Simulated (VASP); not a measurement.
The system is MoS2.

```xyz
6
Lattice="3.1690 0.0000 0.0000 -1.5845 2.7444 0.0000 0.0000 0.0000 12.3240" Properties=species:S:1:pos:R:3 pbc="T T T"
Mo    0.0000    1.8296    3.0810
Mo    1.5845    0.9148    9.2430
S     0.0000    1.8296    7.6779
S     1.5845    0.9148    1.5159
S     0.0000    1.8296   10.8081
S     1.5845    0.9148    4.6461
```

Base run:

```yaml
Program: VASP 6.6.1
Functional: PBEsol
Potentials_or_basis: VASP PAW PBE potentials, release 64 (Mo_sv, S)
Cutoff: 500 eV
k_mesh: 8 × 8 × 2
Occupations: gaussian, width 0.1 eV
Spin: no spin polarisation
```

Its results: band gap on the k mesh 0.95 eV (least direct gap 1.94 eV); pressure -3.0 GPa; largest force 0.311 eV/Å.

Task: The run is repeated on the same cell with these changes: functional from PBEsol to revPBE. What comes out?

Result: Band gap on the k mesh 1.03 eV (least direct gap 1.94 eV); pressure 3.8 GPa; largest force 0.041 eV/Å.

revPBE binds less tightly than PBEsol, so the same cell stands under more pressure.

Caveats: the PAW data sets were made with another functional, which shifts forces and pressure a little; this functional lacks dispersion, which binds layers or chains, so the pressure and a relaxed spacing across them are unreliable; the cell stands under pressure (at least some runs).

A k mesh can miss the band edges.

Wall time of the runs with 6 atoms in the input: PBEsol single point, 57 s; revPBE single point, 69 s. They ran on one MPI rank of Intel Xeon (Emerald Rapids). Launch command: `mpirun -np 1 vasp_std > vasp.out`. Each time covers all that its run computed. The hosts were shared with other jobs, which can slow a run.
